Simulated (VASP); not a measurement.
# Cm2Si (Fm-3m) in VASP: single point with PBEsol

Aim: the single point of Cm2Si with PBEsol.

Program: VASP 6.6.1. These are calculated values, not measurements. Logs are shortened: lines on timing, memory, paths and dates and some standing lists are left out, and cuts for length are marked.

### Step 1. The cell of the first run

The structure is cubic, space group Fm-3m (No. 225). Conventional cell: a = 6.906 Å, b = 6.906 Å, c = 6.906 Å, α = 90.00°, β = 90.00°, γ = 90.00°. Within 3.9 Å of Cm (site symmetry -43m) lie 4 Si at 2.99 Å and 6 Cm at 3.45 Å. Si (site symmetry m-3m) has 8 Cm at 2.99 Å within 3.9 Å.

### Step 2. Single point, PBEsol, collinear spin (27.45 Å³/atom)

File INCAR:

```
SYSTEM = Cm2Si
  PREC = Accurate
  ENCUT = 520
  EDIFF = 1E-6
  ISMEAR = 0
  SIGMA = 0.05
  LREAL = .False.
  LASPH = .True.
  NELM = 150
  ALGO = Fast
  ISIF = 2
  LWAVE = .False.
  LCHARG = .True.
  ISPIN = 2
  MAGMOM = 7.53 7.53 0
  LORBIT = 11
  LMAXMIX = 6
  GGA = PS
  LELF = .True.
  LVHAR = .True.
  NBANDS = 31
```

File KPOINTS:

```
regular mesh
0
Gamma
  8 8 8
  0 0 0
```

File POSCAR:

```
Cm2Si
1.0
    0.0000000000      3.4532209811      3.4532209811
    3.4532209811      0.0000000000      3.4532209811
    3.4532209811      3.4532209811      0.0000000000
Cm Si
2 1
Direct
    0.2500000000      0.2500000000      0.2500000000
    0.7500000000      0.7500000000      0.7500000000
    0.0000000000      0.0000000000      0.0000000000
```

Potentials or basis: VASP PAW PBE potentials, release 64 (Cm, Si).

On the command line:

```
cat potpaw_PBE.64/Cm/POTCAR potpaw_PBE.64/Si/POTCAR > POTCAR
mpirun -np 1 vasp_std > vasp.out
```

OUTCAR:

```text
SYSTEM = Cm2Si
   PREC = Accurate
   ENCUT = 520
   EDIFF = 1E-6
   ISMEAR = 0
   LREAL = .False.
   LASPH = .True.
   NELM = 150
   ISIF = 2
   ISPIN = 2
   LORBIT = 11
   GGA = PS

 ion  position               nearest neighbor table
   1  0.250  0.250  0.250-   3 2.99   3 2.99   3 2.99   3 2.99   2 3.45   2 3.45   2 3.45   2 3.45
                             2 3.45   2 3.45
   2  0.750  0.750  0.750-   3 2.99   3 2.99   3 2.99   3 2.99   1 3.45   1 3.45   1 3.45   1 3.45
                             1 3.45   1 3.45
   3  0.000  0.000  0.000-   2 2.99   2 2.99   2 2.99   1 2.99   2 2.99   1 2.99   1 2.99   1 2.99

  LATTYP: Found a face centered cubic cell.
 ALAT       =     6.9064419622

  Lattice vectors:

 A1 = (   0.0000000000,   3.4532209811,   3.4532209811)
 A2 = (   3.4532209811,   0.0000000000,   3.4532209811)
 A3 = (   3.4532209811,   3.4532209811,   0.0000000000)

Analysis of symmetry for initial positions (statically):
=====================================================================
 Subroutine PRICEL returns:
 Original cell was already a primitive cell.

 Routine SETGRP: Setting up the symmetry group for a
 face centered cubic supercell.

 Subroutine GETGRP returns: Found 48 space group operations
 (whereof 48 operations were pure point group operations)
 out of a pool of 48 trial point group operations.

The static configuration has the point symmetry O_h .

Analysis of symmetry for dynamics (positions and initial velocities):
=====================================================================
 Subroutine PRICEL returns:
 Original cell was already a primitive cell.

 Routine SETGRP: Setting up the symmetry group for a
 face centered cubic supercell.

 Subroutine GETGRP returns: Found 48 space group operations
 (whereof 48 operations were pure point group operations)
 out of a pool of 48 trial point group operations.

The dynamic configuration has the point symmetry O_h .

Analysis of structural, dynamic, and magnetic symmetry:
=====================================================================
 Subroutine PRICEL returns:
 Original cell was already a primitive cell.

 Routine SETGRP: Setting up the symmetry group for a
 face centered cubic supercell.

 Subroutine GETGRP returns: Found 48 space group operations
 (whereof 48 operations were pure point group operations)
 out of a pool of 48 trial point group operations.

The overall configuration has the point symmetry O_h .

 Subroutine INISYM returns: Found 48 space group operations
 (whereof 48 operations are pure point group operations),
 and found     1 'primitive' translations

----------------------------------------------------------------------------------------

                                     Primitive cell

  volume of cell :      82.3575

  direct lattice vectors                    reciprocal lattice vectors
     0.000000000  3.453220981  3.453220981    -0.144792356  0.144792356  0.144792356
     3.453220981  0.000000000  3.453220981     0.144792356 -0.144792356  0.144792356
     3.453220981  3.453220981  0.000000000     0.144792356  0.144792356 -0.144792356

  length of vectors
     4.883591945  4.883591945  4.883591945     0.250787716  0.250787716  0.250787716

  position of ions in fractional coordinates (direct lattice)
     0.250000000  0.250000000  0.250000000
     0.750000000  0.750000000  0.750000000
     0.000000000  0.000000000  0.000000000

  ion indices of the primitive-cell ions
   primitive index   ion index
                 1           1
                 2           2
                 3           3

----------------------------------------------------------------------------------------

 KPOINTS: regular mesh

Automatic generation of k-mesh.
 Grid dimensions read from file:
 generate k-points for:    8    8    8

 Generating k-lattice:

  Cartesian coordinates                     Fractional coordinates (reciprocal lattice)
    -0.018099044  0.018099044  0.018099044     0.125000000  0.000000000  0.000000000
     0.018099044 -0.018099044  0.018099044     0.000000000  0.125000000  0.000000000
     0.018099044  0.018099044 -0.018099044     0.000000000  0.000000000  0.125000000

  Length of vectors
     0.031348465  0.031348465  0.031348465

  Shift w.r.t. Gamma in fractional coordinates (k-lattice)
     0.000000000  0.000000000  0.000000000

 Subroutine IBZKPT returns following result:
 ===========================================

 Found     29 irreducible k-points:

 Following reciprocal coordinates:
            Coordinates               Weight
  0.000000  0.000000  0.000000      1.000000
  0.125000  0.000000  0.000000      8.000000
  0.250000  0.000000  0.000000      8.000000
  0.375000  0.000000  0.000000      8.000000
  0.500000  0.000000  0.000000      4.000000
  0.125000  0.125000  0.000000      6.000000
[... 16 lines left out ...]
  0.500000  0.250000  0.125000     48.000000
 -0.375000  0.250000  0.125000     24.000000
 [... further k-points ...]
   k-points           NKPTS =     29   k-points in BZ     NKDIM =     29   number of bands    NBANDS=     31
   number of dos      NEDOS =    301   number of ions     NIONS =      3
   total plane-waves  NPLWV =  46656
   dimension x,y,z NGX =    36 NGY =   36 NGZ =   36
   dimension x,y,z NGXF=    72 NGYF=   72 NGZF=   72
   ions per type =               2   1
   NGX,Y,Z   is equivalent  to a cutoff of  12.26, 12.26, 12.26 a.u.
   NGXF,Y,Z  is equivalent  to a cutoff of  24.51, 24.51, 24.51 a.u.
 SYSTEM =  Cm2Si
   PREC   = accura    normal or accurate (medium, high low for compatibility)
   ISTART =      0    job   : 0-new  1-cont  2-samecut
   ICHARG =      2    charge: 1-file 2-atom 10-const
   ISPIN  =      2    spin polarized calculation?
   LNONCOLLINEAR =      F non collinear calculations
   LSORBIT =      F    spin-orbit coupling
   LASPH  =      T    aspherical Exc in radial PAW
   ENCUT  =  520.0 eV  38.22 Ry    6.18 a.u.   9.08  9.08  9.08*2*pi/ulx,y,z
   NELM   =    150;   NELMIN=  2; NELMDL= -5     # of ELM steps
   EDIFF  = 0.1E-05   stopping-criterion for ELM
   LREAL  =      F    real-space projection
   EDIFFG = 0.1E-04   stopping-criterion for IOM
   NSW    =      0    number of steps for IOM
   IBRION =     -1    ionic relax: 0-MD 1-quasi-New 2-CG
   NFREE  =      0    steps in history (QN), initial steepest desc. (CG)
   ISIF   =      2    stress and relaxation
   ISYM   =      2    0-nonsym 1-usesym 2-fastsym
   POTIM  = 0.5000    time-step for ionic-motion
   TEBEG  =    0.0;   TEEND  =   0.0 temperature during run
   PSTRESS=    0.0 pullay stress
   NELECT =      40.0000    total number of electrons
   NUPDOWN=      -1.0000    fix difference up-down
   EMIN   =  10.00;   EMAX   =-10.00  energy-range for DOS
   EFERMI =   0.00;   METHOD = LEGACY
   ISMEAR =     0;   SIGMA  =   0.05  broadening in eV -4-tet -1-fermi 0-gaus
   EFERMI_NEDOS =   21; number of points for ismear=-14 and -15
   IALGO  =     68    algorithm
   IMIX   =      4    mixing-type and parameters
     AMIX     =   0.40;   BMIX     =  1.00
     AMIX_MAG =   1.60;   BMIX_MAG =  1.00
  volume/ion in A,a.u.               =      27.45       185.26
  Fermi-wavevector in a.u.,A,eV,Ry     =   1.286848  2.431789 22.530932  1.655977
  Thomas-Fermi vector in A             =   2.418897
   LORBIT       =     11    0 simple, 1 ext, 2 COOP (PROOUT), +10 PAW based schemes
   GGA     = PS    functional components
   LHFCALC =     F    Hartree Fock is set to
   AEXX    =    0.0000 exact exchange contribution
   IVDW    =     0    specifies the selected vdW correction
   LEPSILON=     F    determine dielectric tensor
   LRPA    =     F    only Hartree local field effects (RPA)
 spin polarized calculation
 RMM-DIIS sequential band-by-band and
 Gauss-broadening in eV      SIGMA  =   0.05
  energy-cutoff  :      520.00
  volume of cell :       82.36
 maximum number of plane-waves:      2252
   NGX = 19   NGY = 19   NGZ = 19

 number of electron      40.0000001 magnetization       7.5307382

 number of electron      40.0000002 magnetization      15.0154428

 Free energy of the ion-electron system (eV)
  ---------------------------------------------------
  ext. energy  EPLUGINS =         0.00000000
  ---------------------------------------------------
  free energy    TOTEN  =       -42.85394631 eV

  energy without entropy =      -42.85179159  energy(sigma->0) =      -42.85286895

 E-fermi :   8.3235     XC(G=0): -10.5898

 val. band max:        8.3192856724   @ k =   0.1250   0.1250   0.0000
 cond. band min:       8.3654372946   @ k =   0.5000   0.2500   0.1250
 fundamental gap:      0.0461516221
 Fermi energy:         8.3234609672

 spin component 1

 k-point     1 :       0.0000    0.0000    0.0000
  band No.  band energies     occupation
      1     -43.8416      1.00000
      2     -43.7602      1.00000
      3     -13.9388      1.00000
      4     -13.9388      1.00000
      5     -13.9388      1.00000
      6     -13.3327      1.00000
[... 23 lines left out ...]
     30      13.2435      0.00000
     31      13.2481      0.00000

 k-point     2 :       0.1250    0.0000    0.0000
  band No.  band energies     occupation
      1     -43.8385      1.00000
      2     -43.7633      1.00000
      3     -13.9243      1.00000
      4     -13.9186      1.00000
      5     -13.9186      1.00000
      6     -13.3684      1.00000
[... 23 lines left out ...]
     30      12.0988      0.00000
     31      12.6616      0.00000

 k-point     3 :       0.2500    0.0000    0.0000
  band No.  band energies     occupation
      1     -43.8295      1.00000
      2     -43.7720      1.00000
      3     -13.8809      1.00000
      4     -13.8602      1.00000
      5     -13.8602      1.00000
      6     -13.4624      1.00000
[... 703 lines left out ...]
     30       9.6956      0.00000
     31      10.8274      0.00000

 k-point    24 :      -0.3750    0.2500    0.1250
  band No.  band energies     occupation
      1     -43.8005      1.00000
      2     -43.8005      1.00000
      3     -14.0053      1.00000
      4     -13.9790      1.00000
      5     -13.6716      1.00000
      6     -13.6703      1.00000
[... 23 lines left out ...]
     30       9.4519      0.00000
     31      10.7182      0.00000

 [... further k-points ...]

 spin component 2

 k-point     1 :       0.0000    0.0000    0.0000
  band No.  band energies     occupation
      1     -40.1483      1.00000
      2     -40.0512      1.00000
      3     -11.2040      1.00000
      4     -11.2040      1.00000
      5     -11.2040      1.00000
      6     -10.5256      1.00000
[... 23 lines left out ...]
     30      14.6671      0.00000
     31      14.7935      0.00000

 k-point     2 :       0.1250    0.0000    0.0000
  band No.  band energies     occupation
      1     -40.1446      1.00000
      2     -40.0548      1.00000
      3     -11.1908      1.00000
      4     -11.1823      1.00000
      5     -11.1823      1.00000
      6     -10.5716      1.00000
[... 23 lines left out ...]
     30      13.3352      0.00000
     31      13.9692      0.00000

 k-point     3 :       0.2500    0.0000    0.0000
  band No.  band energies     occupation
      1     -40.1339      1.00000
      2     -40.0652      1.00000
      3     -11.1503      1.00000
      4     -11.1188      1.00000
      5     -11.1188      1.00000
      6     -10.6889      1.00000
[... 703 lines left out ...]
     30      11.1207      0.00000
     31      12.2779      0.00000

 k-point    24 :      -0.3750    0.2500    0.1250
  band No.  band energies     occupation
      1     -40.0992      1.00000
      2     -40.0992      1.00000
      3     -11.3219      1.00000
      4     -11.2726      1.00000
      5     -10.9165      1.00000
      6     -10.9143      1.00000
[... 23 lines left out ...]
     30      11.0343      0.00000
     31      12.2043      0.00000

 [... further k-points ...]
[... 5 lines left out ...]
  --------------------------------------------------------------------------------------
  -------------------------------------------------------------------------------------
  Total       -1.3735770     -1.3735770     -1.3735770      0.0000000      0.0000000     -0.0000000
  in kB      -26.7214781    -26.7214781    -26.7214781      0.0000000      0.0000000     -0.0000000
  external PRESSURE =     -26.7214781 kB  Pullay stress =       0.0000000 kB

 VOLUME and BASIS-vectors are now :
 -----------------------------------------------------------------------------
  energy-cutoff  :      520.00
  volume of cell :       82.36
      direct lattice vectors                 reciprocal lattice vectors
     0.000000000  3.453220981  3.453220981    -0.144792356  0.144792356  0.144792356
     3.453220981  0.000000000  3.453220981     0.144792356 -0.144792356  0.144792356
     3.453220981  3.453220981  0.000000000     0.144792356  0.144792356 -0.144792356

 POSITION                                       TOTAL-FORCE (eV/Angst)
 -----------------------------------------------------------------------------------
      1.72661      1.72661      1.72661         0.000000      0.000000      0.000000
      5.17983      5.17983      5.17983        -0.000000     -0.000000     -0.000000
      0.00000      0.00000      0.00000         0.000000      0.000000      0.000000
 -----------------------------------------------------------------------------------
    total drift:                                0.000000      0.000000      0.000000

  FREE ENERGIE OF THE ION-ELECTRON SYSTEM (eV)
  ---------------------------------------------------
  free  energy   TOTEN  =       -42.8539463113 eV

  energy  without entropy=      -42.8517915917  energy(sigma->0) =      -42.85286895

 total charge

# of ion       s       p       d       f       tot
--------------------------------------------------
    1        2.203   6.197   0.842   6.964  16.205
    2        2.203   6.197   0.842   6.964  16.205
    3        0.769   0.917   0.000   0.000   1.687
--------------------------------------------------
tot          5.175  13.310   1.684  13.927  34.097

 magnetization (x)

# of ion       s       p       d       f       tot
--------------------------------------------------
    1        0.039  -0.061   0.360   6.643   6.981
    2        0.039  -0.061   0.360   6.643   6.981
    3       -0.021  -0.047   0.000   0.000  -0.069
--------------------------------------------------
tot          0.057  -0.169   0.720  13.287  13.894
```

It took 4.7 min on 1 thread of AMD EPYC 9R45 (Zen 5), shared host; peak memory 0.31 GiB.

What came out:

- Free energy: -42.8539 eV
- Pressure: -2.7 GPa
- Net moment: 15.02 μB per cell
- Site moments: Cm +6.98; Si -0.07 μB
- Valence electrons inside the program's atomic spheres: Cm 16.20; Si 1.69

Caveat: the magnetic or orbital state may not be the lowest; the PAW data sets were made with another functional, which shifts forces and pressure a little; spin-orbit coupling is left out, which moves the levels of the heavy elements.
